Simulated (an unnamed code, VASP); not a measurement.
## Hf3N2: VASP beside the unnamed code

```
CELL_PARAMETERS angstrom
1.59667 0.85408 7.99149
-1.59667 0.85408 7.99149
0.00000 -1.91743 8.01652
ATOMIC_POSITIONS crystal
Hf 0.78091 0.78091 0.77344
Hf 0.21909 0.21909 0.22656
Hf 0.00000 0.00000 0.00000
N 0.61015 0.61015 0.61488
N 0.38985 0.38985 0.38512
```

Change from the starting cell: strain along c alone, the other axes held, atoms relaxed: +4.0 %.

Alike in both runs: functional PBEsol; k mesh 12 × 12 × 12; occupations gaussian, width 0.1 eV; no spin polarisation.

The unnamed code relaxed the structure, and its values are those at the end. VASP's run is a single point on that final structure, the one shown.

|  | VASP | unnamed code |
| --- | --- | --- |
| version | VASP 6.6.1 | unnamed code |
| potentials or method | VASP PAW PBE potentials, release 64 (Hf_pv, N), cutoff 520 eV | scalar-relativistic, plane waves, PAW |
| valence electrons in the cell | 40 | 88 |

VASP gave:

```
gap on the k mesh at the Fermi level (eV) : none
pressure (GPa)                            : -9.3
rms of the force components (eV/Å)        : 0.029
```

**Question.** Which values does the unnamed code return?

**Answer.** gap on the k mesh at the Fermi level (eV): none; pressure (GPa): -7.9; rms of the force components (eV/Å): 0.003.

VASP's potentials were made for PBE, not for PBEsol. A gap of «none» marks a metal or a gap that the smearing closes. VASP's potentials hold 40 valence electrons a cell and the unnamed code's 88, so a difference there can come from the potentials and not from the codes. The unnamed code's warnings: stress scf threshold loose.

Neither program's run includes spin-orbit coupling.

Cost of the runs:

|  | VASP | unnamed code |
| --- | --- | --- |
| wall time | not given | 223 s |
| run on | 1 core | 1 thread |
| processor | Intel Xeon 6975P-C (Granite Rapids) | Intel Xeon 6975P-C (Granite Rapids) |
| launch command | `mpirun -np 1 vasp_std > vasp.out` | `dft run input.yaml --threads 1 --pin off --max-ram 2560MiB --backend cpu --events-out ev --progress --plain --runs-dir out` |

Each run was timed once on a host shared with other jobs, which can slow it. The unnamed code's time covers its whole relaxation, of 4 steps. The unnamed code was a development build. These times show the scale of the cost.
